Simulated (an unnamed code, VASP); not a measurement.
One calculation of Eu, two programs

```
Eu
1.0
     0.00000    2.54768    2.54768
     2.54768    0.00000    2.54768
     2.54768    2.54768    0.00000
Eu
1
Direct
  0.00000 0.00000 0.00000
```

Alike in both runs: task relaxation of cell and atoms; functional PBE; k mesh 12 × 12 × 12; occupations fermi-dirac, width 0.03 eV; collinear spin.

|  | VASP | unnamed code |
| --- | --- | --- |
| version | VASP 6.6.1 | unnamed code |
| potentials or method | VASP PAW PBE potentials, release 64 (Eu) | PAW with the unnamed code's default frozen-core files, scalar-relativistic |
| plane-wave cutoff (eV) | 600 | 420 |
| valence electrons in the cell | 17 | 17 |

```csv
,VASP,unnamed code,unnamed code less VASP
net moment per atom (μB),7.55,7.56,+0.010
size of the moment on the site where the two differ most (μB),6.74,7.20,+0.463
relaxed volume (Å³/atom),40.65,41.22,+0.577
relaxed length of the cell vector where the two differ most in proportion (Å),3.859,3.878,+0.0182
```

Site moments also hang on the region over which each program counts them.

Spin-orbit coupling is off throughout. Noted on VASP's run: the volume moved by over 15 %.

Time and hardware:

- unnamed code: 15 s of wall time on 1 thread (processor not recorded), started by `dft run input.yaml --threads 1 --pin off --max-ram 3072MiB --backend cpu --events-out ev --progress --plain --runs-dir out`.

Each run was timed once on a host shared with other jobs, which can slow it. The unnamed code's time covers its whole relaxation, of 5 steps. The unnamed code was a development build. These times show the scale of the cost.
